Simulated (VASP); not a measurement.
**BP (v_hb.b): single point with PBEsol+D4**

The system is BP (v_hb.b), a slab with vacuum.

```
CELL_PARAMETERS angstrom
3.19555 0.00000 0.00000
-1.59777 2.76743 0.00000
0.00000 0.00000 21.32000
ATOMIC_POSITIONS crystal
B 0.33333 0.66667 0.64509
P 0.00000 0.00000 0.64393
```

```yaml
Program: VASP 6.6.1
Task: single point
Functional: PBEsol
Dispersion: D4
Potentials_or_basis: VASP PAW PBE potentials, release 64 (B, P)
Cutoff: 420 eV
k_mesh: 12 × 12 × 1
Occupations: gaussian, width 0.04 eV
Spin: no spin polarisation
Dipole_correction: yes
Further_INCAR_settings: ALGO = Normal; EDIFF = 1e-06; NBANDS = 11; NELMDL = -8
```

```
Largest force              : 0.066 eV/Å
Band gap on the k mesh     : 0.87 eV, direct
Dispersion energy per atom : -0.070 eV
```

Forces on the atoms (eV/Å):
```
B    0.000  0.000 -0.066
P    0.000  0.000  0.066
```

Levels at points of the mesh, in eV from the valence-band top:
```tsv
k point	band 1	band 2	band 3	band 4	band 5	band 6	band 7	band 8	band 9
(0.00, 0.00, 0.00)	-13.75	-4.23	-1.61	-1.61	3.82	4.69	4.69	5.00	5.20
(0.50, 0.00, 0.00)	-10.91	-8.36	-3.64	-1.08	1.43	2.86	7.92	8.89	9.46
```

Run time: 35 s on 1 thread of Intel(R) Xeon(R) Platinum 8488C (Sapphire Rapids) (shared host), peak memory 0.26 GiB.

Caveat: the PAW data sets were made with another functional, which shifts forces and pressure a little.
